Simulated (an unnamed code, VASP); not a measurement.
**Tl: VASP beside the unnamed code**

The input INCAR:

```
SYSTEM = Tl
AGGAC = 1.0
AGGAX = 1.0
ALDAC = 0.0
ALDAX = 1.0
ALGO = Normal
EDIFF = 1E-6
ENCUT = 500
GGA = B5
GGA_COMPAT = .False.
ISIF = 2
ISMEAR = 0
IVDW = 12
LASPH = .True.
LCHARG = .False.
LORBIT = 11
LORBMOM = .True.
LREAL = .False.
LSORBIT = .True.
LWAVE = .False.
MAGMOM = 0 0 0
NBANDS = 24
NELM = 200
PREC = Accurate
SIGMA = 0.025
VDW_A1 = 0.4298
VDW_A2 = 4.2359
VDW_S6 = 1.0
VDW_S8 = 2.6996
```

File KPOINTS:

```
k-points
0
Gamma
  10 10 10
  0 0 0
```

File POSCAR:

```
Tl
1.0
   -1.9559951735      1.9559951735      1.9559951735
    1.9559951735     -1.9559951735      1.9559951735
    1.9559951735      1.9559951735     -1.9559951735
Tl
1
Direct
    0.0000000000      0.0000000000      0.0000000000
```

Contents of input.yaml:

```yaml
crystal:
  lattice:
    - [-1.9559951735, 1.9559951735, 1.9559951735]
    - [1.9559951735, -1.9559951735, 1.9559951735]
    - [1.9559951735, 1.9559951735, -1.9559951735]
  atoms:
    - { symbol: Tl, position: [0.0, 0.0, 0.0] }
hamiltonian:
  xc: blyp
  pseudopotentials: { kind: paw_fr }
  dispersion: d3bj
magnetization:
  noncollinear: true
  spin_orbit: true
kpoints:
  mp_grid: { grid: [10, 10, 10] }
  band_path:
    path:
      - [[0.0, 0.0, 0.0], [0.5, -0.5, 0.5], [0.0, 0.0, 0.5], [0.0, 0.0, 0.0], [0.25, 0.25, 0.25], [0.5, -0.5, 0.5]]
      - [[0.25, 0.25, 0.25], [0.0, 0.0, 0.5]]
    npoints: 14
scf:
  occupations: { method: gaussian, width: 0.025 }
  n_extra_bands: 6
output:
  forces: true
  stress: true
  eigenvalues: true
  fatbands: true
```

Alike in both runs: functional BLYP; dispersion D3(BJ); k mesh 10 × 10 × 10; occupations gaussian, width 0.025 eV; non-collinear spin, spin-orbit coupling.

|  | VASP | unnamed code |
| --- | --- | --- |
| version | VASP 6.6.1 | unnamed code |
| potentials or method | VASP PAW PBE potentials, release 64 (Tl_d) | unnamed-code PAW |
| plane-wave cutoff (eV) | 500 | 420 |
| valence electrons in the cell | 13 | 13 |
| task | single point | band structure |

|  | VASP | unnamed code | unnamed code less VASP |
| --- | --- | --- | --- |
| pressure (GPa) | 0.0 | -0.2 | -0.24 |

VASP's potentials were made for PBE, not for BLYP.

Run times:

- unnamed code: 10 s of wall time on 1 thread of an Arm Neoverse V2, started by `dft run input.yaml --threads 1 --pin off --max-ram 2560MiB --backend cpu --events-out ev --progress --plain --runs-dir out`.

Each time is that of a single run on a host shared with other jobs, which can slow it. A time includes anything else that the run computed. The unnamed code was a development build. These times show the scale of the cost.
